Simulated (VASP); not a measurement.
# NbP (F-43m) in VASP: a series of runs

Runs on NbP. Level: LDA+U. Tasks: single point.

Everything below comes from runs of VASP 6.6.1. Logs are shortened: lines on timing, memory, paths and dates and some standing lists are left out, and cuts for length are marked.

## Step 1: The cell of the first run

Symmetry: F-43m, No. 216, cubic system. The conventional cell has a = 5.736 Å, b = 5.736 Å, c = 5.736 Å, α = 90.00°, β = 90.00°, γ = 90.00°. Within 3.3 Å of Nb (site symmetry -43m) lie 4 P at 2.48 Å. P (site symmetry -43m) has 4 Nb at 2.48 Å within 3.3 Å.

## Step 2: Single point, LDA+U, collinear spin

Input file INCAR:

```
PREC = Accurate
ENCUT = 500
EDIFF = 1E-6
ISMEAR = 0
SIGMA = 0.0235
LREAL = F
LASPH = T
NELM = 200
ALGO = Normal
ISIF = 2
LWAVE = F
LCHARG = F
ISPIN = 2
MAGMOM = 0.9 0
LORBIT = 11
LMAXMIX = 4
LDAU = T
LDAUTYPE = 2
LDAUL = 2 -1
LDAUU = 1.66 0
LDAUJ = 0 0
LDAUPRINT = 1
GGA = CA
NBANDS = 20
GGA_COMPAT = F
```

Input file KPOINTS:

```
Automatic mesh
0
Gamma
  5 5 5
```

Input file POSCAR:

```
NbP
1.0
    0.0000000000      2.8677640400      2.8677640400
    2.8677640400      0.0000000000      2.8677640400
    2.8677640400      2.8677640400      0.0000000000
Nb P
1 1
Direct
    0.0000000000      0.0000000000      0.0000000000
    0.2500000000      0.2500000000      0.2500000000
```

Potentials or basis: VASP PAW LDA potentials, release 64 (Nb_sv, P).

The run is started by

```console
$ cat potpaw_LDA.64/Nb_sv/POTCAR potpaw_LDA.64/P/POTCAR > POTCAR
$ mpirun -np 1 vasp_std > vasp.out
```

OUTCAR:

```text
PREC = Accurate
   ENCUT = 500
   EDIFF = 1E-6
   ISMEAR = 0
   LREAL = F
   LASPH = T
   NELM = 200
   ISIF = 2
   ISPIN = 2
   LORBIT = 11
   GGA = CA

 ion  position               nearest neighbor table
   1  0.000  0.000  0.000-   2 2.48   2 2.48   2 2.48   2 2.48
   2  0.250  0.250  0.250-   1 2.48   1 2.48   1 2.48   1 2.48

  LATTYP: Found a face centered cubic cell.
 ALAT       =     5.7355280800

  Lattice vectors:

 A1 = (   0.0000000000,   2.8677640400,   2.8677640400)
 A2 = (   2.8677640400,   0.0000000000,   2.8677640400)
 A3 = (   2.8677640400,   2.8677640400,   0.0000000000)

Analysis of symmetry for initial positions (statically):
=====================================================================
 Subroutine PRICEL returns:
 Original cell was already a primitive cell.

 Routine SETGRP: Setting up the symmetry group for a
 face centered cubic supercell.

 Subroutine GETGRP returns: Found 24 space group operations
 (whereof 24 operations were pure point group operations)
 out of a pool of 48 trial point group operations.

The static configuration has the point symmetry T_d .

Analysis of symmetry for dynamics (positions and initial velocities):
=====================================================================
 Subroutine PRICEL returns:
 Original cell was already a primitive cell.

 Routine SETGRP: Setting up the symmetry group for a
 face centered cubic supercell.

 Subroutine GETGRP returns: Found 24 space group operations
 (whereof 24 operations were pure point group operations)
 out of a pool of 48 trial point group operations.

The dynamic configuration has the point symmetry T_d .

Analysis of structural, dynamic, and magnetic symmetry:
=====================================================================
 Subroutine PRICEL returns:
 Original cell was already a primitive cell.

 Routine SETGRP: Setting up the symmetry group for a
 face centered cubic supercell.

 Subroutine GETGRP returns: Found 24 space group operations
 (whereof 24 operations were pure point group operations)
 out of a pool of 48 trial point group operations.

The overall configuration has the point symmetry T_d .

 Subroutine INISYM returns: Found 24 space group operations
 (whereof 24 operations are pure point group operations),
[... 151 lines left out ...]
  o =  0.2586  v =  0.0000  0.0000  0.0000  0.0000  0.0000  0.0000 -0.2167 -0.0000 -0.9762 -0.0000      0.0000  0.0000  0.0000  0.0000  0.0000  0.0000  0.0000  0.0000  0.0000  0.0000
  o =  0.2586  v =  0.0000  0.0000  0.0000  0.0000  0.0000  1.0000  0.0000  0.0000  0.0000  0.0000      0.0000  0.0000  0.0000  0.0000  0.0000  0.0000  0.0000  0.0000  0.0000  0.0000
  o =  0.2872  v =  0.0000 -0.9536  0.0000  0.3011 -0.0000  0.0000  0.0000  0.0000  0.0000  0.0000      0.0000  0.0000  0.0000  0.0000  0.0000  0.0000  0.0000  0.0000  0.0000  0.0000
  o =  0.2872  v =  0.0000  0.3011 -0.0000  0.9536  0.0000  0.0000  0.0000  0.0000  0.0000  0.0000      0.0000  0.0000  0.0000  0.0000  0.0000  0.0000  0.0000  0.0000  0.0000  0.0000
  o =  0.2872  v =  1.0000  0.0000  0.0000  0.0000  0.0000  0.0000  0.0000  0.0000  0.0000  0.0000      0.0000  0.0000  0.0000  0.0000  0.0000  0.0000  0.0000  0.0000  0.0000  0.0000

 number of electron      18.0000000 magnetization       0.2720375

 Free energy of the ion-electron system (eV)
  ---------------------------------------------------
  ext. energy  EPLUGINS =         0.00000000
  ---------------------------------------------------
  free energy    TOTEN  =       -15.57784534 eV

  energy without entropy =      -15.57680085  energy(sigma->0) =      -15.57732309

 E-fermi :   6.0598     XC(G=0): -10.1401

 val. band max:        6.0483723546   @ k =  -0.4000   0.4000   0.2000
 cond. band min:       6.1097389360   @ k =   0.0000   0.0000   0.0000
 fundamental gap:      0.0613665814
 Fermi energy:         6.0598005986

 spin component 1

 k-point     1 :       0.0000    0.0000    0.0000
  band No.  band energies     occupation
      1     -49.4603      1.00000
      2     -25.6520      1.00000
      3     -25.6520      1.00000
      4     -25.6520      1.00000
      5      -5.0081      1.00000
      6       2.5841      1.00000
[... 206 lines left out ...]
      6       2.0533      1.00000
[... 12 lines left out ...]
     19      18.5087      0.00000
     20      19.7235      0.00000
 Fermi energy:         6.0598005986

 spin component 2

 k-point     1 :       0.0000    0.0000    0.0000
  band No.  band energies     occupation
      1     -49.3291      1.00000
      2     -25.5087      1.00000
      3     -25.5087      1.00000
      4     -25.5087      1.00000
      5      -4.9802      1.00000
      6       2.6713      1.00000
[... 219 lines left out ...]
     19      18.5732      0.00000
     20      19.7791      0.00000

------------------------ aborting loop because EDIFF is reached ----------------------------------------

  FORCE on cell =-STRESS in cart. coord.  units (eV):
  Direction    XX          YY          ZZ          XY          YZ          ZX
  --------------------------------------------------------------------------------------
  -------------------------------------------------------------------------------------
  Total       -3.2434058     -3.2434058     -3.2434058     -0.0000000      0.0000000      0.0000000
  in kB     -110.1670288   -110.1670288   -110.1670288     -0.0000000      0.0000000      0.0000000
  external PRESSURE =    -110.1670288 kB  Pullay stress =       0.0000000 kB

 VOLUME and BASIS-vectors are now :
 -----------------------------------------------------------------------------
  energy-cutoff  :      500.00
  volume of cell :       47.17
      direct lattice vectors                 reciprocal lattice vectors
     0.000000000  2.867764040  2.867764040    -0.174351862  0.174351862  0.174351862
     2.867764040  0.000000000  2.867764040     0.174351862 -0.174351862  0.174351862
     2.867764040  2.867764040  0.000000000     0.174351862  0.174351862 -0.174351862

 POSITION                                       TOTAL-FORCE (eV/Angst)
 -----------------------------------------------------------------------------------
      0.00000      0.00000      0.00000        -0.000000      0.000000     -0.000000
      1.43388      1.43388      1.43388         0.000000     -0.000000      0.000000
 -----------------------------------------------------------------------------------
    total drift:                                0.000000      0.000000      0.000000

  FREE ENERGIE OF THE ION-ELECTRON SYSTEM (eV)
  ---------------------------------------------------
  free  energy   TOTEN  =       -15.5778453390 eV

  energy  without entropy=      -15.5768008509  energy(sigma->0) =      -15.57732309

 total charge

# of ion       s       p       d       tot
------------------------------------------
    1        2.177   5.980   2.303  10.460
    2        1.031   1.537   0.000   2.567
--------------------------------------------------
tot          3.208   7.517   2.303  13.027

 magnetization (x)

# of ion       s       p       d       tot
------------------------------------------
    1        0.003   0.000   0.209   0.212
    2       -0.002  -0.008   0.000  -0.010
--------------------------------------------------
tot          0.001  -0.008   0.209   0.202
```

OSZICAR:

```text
N       E                     dE             d eps       ncg     rms          rms(c)
DAV:   1     0.136435656914E+03    0.13644E+03   -0.81366E+03   800   0.792E+02
DAV:   2    -0.941578413439E+01   -0.14585E+03   -0.13833E+03  1044   0.288E+02
DAV:   3    -0.169707069252E+02   -0.75549E+01   -0.74121E+01  1296   0.574E+01
DAV:   4    -0.172561857721E+02   -0.28548E+00   -0.28450E+00  1124   0.976E+00
DAV:   5    -0.172705205514E+02   -0.14335E-01   -0.14332E-01  1220   0.211E+00    0.775E+00
DAV:   6    -0.155727280340E+02    0.16978E+01   -0.28020E+00  1316   0.153E+01    0.349E+00
DAV:   7    -0.155847019529E+02   -0.11974E-01   -0.26130E-01  1072   0.373E+00    0.231E+00
DAV:   8    -0.155775627502E+02    0.71392E-02   -0.26753E-02  1148   0.127E+00    0.843E-01
DAV:   9    -0.155779130520E+02   -0.35030E-03   -0.34530E-03  1180   0.433E-01    0.347E-01
DAV:  10    -0.155778166888E+02    0.96363E-04   -0.31150E-04  1172   0.117E-01    0.209E-01
DAV:  11    -0.155778467626E+02   -0.30074E-04   -0.40544E-05  1036   0.622E-02    0.422E-02
DAV:  12    -0.155778483808E+02   -0.16182E-05   -0.29262E-05  1140   0.583E-02    0.126E-02
DAV:  13    -0.155778453873E+02    0.29935E-05   -0.21408E-06   840   0.159E-02    0.350E-03
DAV:  14    -0.155778453390E+02    0.48286E-07   -0.16207E-07   592   0.389E-03
   1 F= -.15577845E+02 E0= -.15577323E+02  d E =-.104449E-02  mag=     0.2720
```

stdout:

```text
POSCAR found type information on POSCAR NbP
 POSCAR found :  2 types and       2 ions
 scaLAPACK will be used
 LDA part: xc-table for (Slater(with rela. corr.)+CA(PZ))
 , standard interpolation
 POSCAR, INCAR and KPOINTS ok, starting setup
 FFT: planning ... GRIDC
 FFT: planning ... GRID_SOFT
 FFT: planning ... GRID
 WAVECAR not read
 entering main loop
```

Wall time 22 s (1 thread of Intel Xeon (Emerald Rapids), shared host); peak memory 0.16 GiB.

Results:

* Free energy: -15.5778 eV
* Pressure: -11.0 GPa
* Net moment: 0.27 μB per cell
* Site moments: Nb +0.21; P -0.01 μB
* Valence electrons inside the program's atomic spheres: Nb 10.46; P 2.57

Levels at points of the mesh, in eV from the Fermi level:
Spin up:
```
           k point  band 6  band 7  band 8  band 9  band 10  band 11  band 12  band 13
(0.00, 0.00, 0.00)   -3.48   -3.48   -3.48    0.05     0.05     2.43     5.25     5.25
```
Spin down:
| k point | band 7 | band 8 | band 9 | band 10 | band 11 | band 12 |
| --- | --- | --- | --- | --- | --- | --- |
| (0.00, 0.00, 0.00) | -3.39 | -3.39 | 0.27 | 0.27 | 2.46 | 5.33 |

Eigenvalues of the final occupation matrices:
| site | spin | trace | eigenvalues |
| --- | --- | --- | --- |
| site 1 d | 1 | 1.27 | 0.20 0.20 0.29 0.29 0.29 |
| site 1 d | 2 | 1.06 | 0.14 0.14 0.26 0.26 0.26 |

Caveat: the k points lie up to 0.38 Å⁻¹ apart; a moment this small can come from the mesh or the smearing; the U is typed as a test and isn't derived for this compound.

## Step 3: Single point, LDA+U, collinear spin

POSCAR is that of step 2.

Input file INCAR.step1:

```
SYSTEM = NbP
PREC = Accurate
ENCUT = 400
EDIFF = 1E-6
ISMEAR = 0
SIGMA = 0.0235
LREAL = .False.
LASPH = .True.
NELM = 200
ALGO = Normal
ISIF = 2
LWAVE = .False.
LCHARG = .True.
ISPIN = 2
MAGMOM = 2 0
LMAXMIX = 4
LDAU = .True.
LDAUTYPE = 2
LDAUL = 2 -1
LDAUU = 1.66 0
LDAUJ = 0 0
LDAUPRINT = 1
GGA = CA
NBANDS = 20
GGA_COMPAT = .False.
NEDOS = 2001
LORBIT = 11
```

Input file KPOINTS.step1:

```
regular mesh
0
Gamma
  7 7 7
  0 0 0
```

Input file INCAR.step2:

```
SYSTEM = NbP
PREC = Accurate
ENCUT = 400
EDIFF = 1E-6
ISMEAR = -5
SIGMA = 0.0235
LREAL = .False.
LASPH = .True.
NELM = 200
ALGO = Normal
ISIF = 2
LWAVE = .False.
LCHARG = .False.
ISPIN = 2
MAGMOM = 2 0
LORBIT = 10
LMAXMIX = 4
LDAU = .True.
LDAUTYPE = 2
LDAUL = 2 -1
LDAUU = 1.66 0
LDAUJ = 0 0
LDAUPRINT = 1
GGA = CA
NEDOS = 1001
ICHARG = 11
GGA_COMPAT = .False.
```

Input file KPOINTS.step2:

```
regular mesh
0
Gamma
  11 11 11
  0 0 0
```

Potentials or basis: VASP PAW LDA potentials, release 64 (Nb_sv, P).

The run is started by

```console
$ cat potpaw_LDA.64/Nb_sv/POTCAR potpaw_LDA.64/P/POTCAR > POTCAR
$ cp INCAR.step1 INCAR
$ cp KPOINTS.step1 KPOINTS
$ mpirun -np 1 vasp_std > vasp.out
$ cp INCAR.step2 INCAR
$ cp KPOINTS.step2 KPOINTS
$ mpirun -np 1 vasp_std > vasp.out
```

Run time: 35 s. Hardware: 1 thread of Intel Xeon 8481C, shared host; peak memory 0.17 GiB.

The run converged. Its results:

```yaml
Net_moment: 0.22 μB per cell
Site_moments: Nb +0.15; P -0.01 μB
Valence_electrons_inside_the_program's_atomic_spheres: Nb 10.47; P 2.57
```

Levels at points of the mesh, in eV from the Fermi level:
Spin up:
```tsv
k point	band 7	band 8	band 9	band 10	band 11	band 12
(0.00, 0.00, 0.00)	-3.57	-3.57	-0.03	-0.03	2.33	5.16
```
Spin down:
```csv
k point,band 7,band 8,band 9,band 10,band 11,band 12
"(0.00, 0.00, 0.00)",-3.50,-3.50,0.14,0.14,2.36,5.22
```

Eigenvalues of the final occupation matrices:
| site | spin | trace | eigenvalues |
| --- | --- | --- | --- |
| site 1 d | 1 | 1.26 | 0.21 0.21 0.28 0.28 0.28 |
| site 1 d | 2 | 1.09 | 0.17 0.17 0.25 0.25 0.25 |

Caveat: a moment this small can come from the mesh or the smearing; the U is typed as a test and isn't derived for this compound.
